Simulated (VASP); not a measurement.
**BaSr4Ti5O15 (an interface model): single point with r2SCAN**

The system is BaSr4Ti5O15 (an interface model).

```
CELL_PARAMETERS angstrom
3.97021 0.00000 0.00000
0.00000 3.97021 0.00000
0.00000 0.00000 19.35014
ATOMIC_POSITIONS crystal
Sr 0.00000 0.00000 0.99912
Sr 0.00000 0.00000 0.19776
Sr 0.00000 0.00000 0.39659
Sr 0.00000 0.00000 0.59524
Ba 0.00000 0.00000 0.79717
Ti 0.50000 0.50000 0.09842
Ti 0.50000 0.50000 0.29719
Ti 0.50000 0.50000 0.49596
Ti 0.50000 0.50000 0.69452
Ti 0.50000 0.50000 0.89986
O 0.50000 0.50000 0.99889
O 0.50000 0.50000 0.19771
O 0.50000 0.50000 0.39652
O 0.50000 0.50000 0.59535
O 0.50000 0.50000 0.79710
O 0.00000 0.50000 0.09838
O 0.00000 0.50000 0.29712
O 0.00000 0.50000 0.49584
O 0.00000 0.50000 0.69309
O 0.00000 0.50000 0.90114
O 0.50000 0.00000 0.09838
O 0.50000 0.00000 0.29712
O 0.50000 0.00000 0.49584
O 0.50000 0.00000 0.69309
O 0.50000 0.00000 0.90114
```

| Quantity | Value |
| --- | --- |
| Program | VASP 6.6.1 |
| Task | single point |
| Functional | r2SCAN |
| Potentials or basis | VASP PAW PBE potentials, release 64 (Sr_sv, Ba_sv, Ti_sv, O) |
| Cutoff | 580 eV |
| k mesh | 4 × 4 × 1 |
| Occupations | fermi-dirac, width 0.05 eV |
| Spin | no spin polarisation |
| Dipole correction | no |
| Further INCAR settings | ALGO = Normal; EDIFF = 1e-06; NBANDS = 118 |

```yaml
Pressure: -0.4 GPa
Largest_force: 0.076 eV/Å
Band_gap_on_the_k_mesh: 2.20 eV (least direct gap 2.49 eV)
```

Forces on the atoms (eV/Å):
```
Sr   0.000  0.000  0.013
Sr   0.000  0.000  0.001
Sr   0.000  0.000 -0.001
Sr   0.000  0.000 -0.017
Ba   0.000  0.000 -0.003
Ti   0.000  0.000 -0.002
Ti   0.000  0.000 -0.003
Ti   0.000  0.000 -0.001
Ti   0.000  0.000 -0.031
Ti   0.000  0.000  0.039
O    0.000  0.000  0.014
O    0.000  0.000 -0.006
O    0.000  0.000  0.005
O    0.000  0.000 -0.007
O    0.000  0.000  0.000
O    0.000  0.000  0.000
O    0.000  0.000  0.000
O    0.000  0.000 -0.002
O    0.000  0.000 -0.075
O    0.000  0.000  0.076
O    0.000  0.000  0.000
O    0.000  0.000  0.000
O    0.000  0.000 -0.002
O    0.000  0.000 -0.075
O    0.000  0.000  0.076
```

Stress tensor (GPa, compression positive):
```
-2.46  0.00  0.00
 0.00 -2.46  0.00
 0.00  0.00  3.59
```

Levels at points of the mesh, in eV from the valence-band top:
```csv
k point,band 96,band 97,band 98,band 99,band 100,band 101,band 102,band 103,band 104,band 105
"(0.00, 0.00, 0.00)",-0.51,-0.51,-0.31,-0.31,-0.31,2.20,2.26,2.26,2.27,2.28
"(0.50, 0.00, 0.00)",-0.74,-0.72,-0.71,-0.14,-0.09,2.41,3.10,3.13,3.96,3.97
"(0.50, 0.50, 0.00)",-0.07,-0.05,-0.05,-0.02,0.00,4.01,4.01,4.24,4.24,4.25
```

Wall time 31 min on 1 thread of Oxide Virtual Turin-like Processor, with other jobs on the host, peak memory 0.54 GiB.

Caveat: the PAW data sets were made with another functional, which shifts forces and pressure a little; spin-orbit coupling is left out, which moves the levels of the heavy elements.
